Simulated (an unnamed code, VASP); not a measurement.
# Cs3Tl2Cl9: VASP beside the unnamed code

```
CELL_PARAMETERS angstrom
6.46674 3.73357 6.17938
-6.46674 3.73357 6.17938
0.00000 -7.46715 6.17938
ATOMIC_POSITIONS crystal
Cs 0.08786 0.41214 0.75000
Cs 0.75000 0.08786 0.41214
Cs 0.41214 0.75000 0.08786
Cs 0.91214 0.58786 0.25000
Cs 0.25000 0.91214 0.58786
Cs 0.58786 0.25000 0.91214
Tl 0.64918 0.64918 0.64918
Tl 0.35082 0.35082 0.35082
Tl 0.14918 0.14918 0.14918
Tl 0.85082 0.85082 0.85082
Cl 0.59389 0.90611 0.75000
Cl 0.75000 0.59389 0.90611
Cl 0.90611 0.75000 0.59389
Cl 0.40611 0.09389 0.25000
Cl 0.25000 0.40611 0.09389
Cl 0.09389 0.25000 0.40611
Cl 0.41605 0.58694 0.76406
Cl 0.76406 0.41605 0.58694
Cl 0.58694 0.76406 0.41605
Cl 0.58395 0.41306 0.23594
Cl 0.23594 0.58395 0.41306
Cl 0.41306 0.23594 0.58395
Cl 0.26406 0.08694 0.91605
Cl 0.08694 0.91605 0.26406
Cl 0.91605 0.26406 0.08694
Cl 0.73594 0.91306 0.08395
Cl 0.91306 0.08395 0.73594
Cl 0.08395 0.73594 0.91306
```

Alike in both runs: task electric field gradients; functional r2SCAN; k mesh 3 × 3 × 3; occupations fermi-dirac, width 0.02 eV; no spin polarisation.

|  | VASP | unnamed code |
| --- | --- | --- |
| version | VASP 6.6.1 | unnamed code |
| potentials or method | VASP PAW PBE potentials, release 64 (Cs_sv, Tl_d, Cl) | plane-wave PAW, scalar-relativistic |
| plane-wave cutoff (eV) | 520 | 500 |
| valence electrons in the cell | 232 | 232 |

```csv
,VASP,unnamed code,unnamed code less VASP
gap on the k mesh at the Fermi level (eV),2.63,2.63,+0.001
pressure (GPa),-0.1,0.0,+0.04
rms of the force components (eV/Å),0.006,0.010,+0.0033
size of Vzz on the site where it differs most (V/Å²),121.0,116.9,-4.13
```

VASP's potentials were made for PBE, not for r2SCAN. Atom by atom the forces differ by 0.005 eV/Å (rms over components). With one functional, cell and mesh, what is left measures potentials, basis and numerics.

Neither program's run includes spin-orbit coupling.

Time and hardware:

- unnamed code: 282 s of wall time on 2 threads of an Intel Xeon at 2.5 GHz (Skylake/Cascade Lake), started by `dft run input.yaml --threads 2 --pin off --max-ram 5120MiB --backend cpu --events-out ev --progress --plain --runs-dir out`.

Each time is that of a single run on a host shared with other jobs, which can slow it. A time includes anything else that the run computed. The unnamed code was a development build. These times show the scale of the cost.
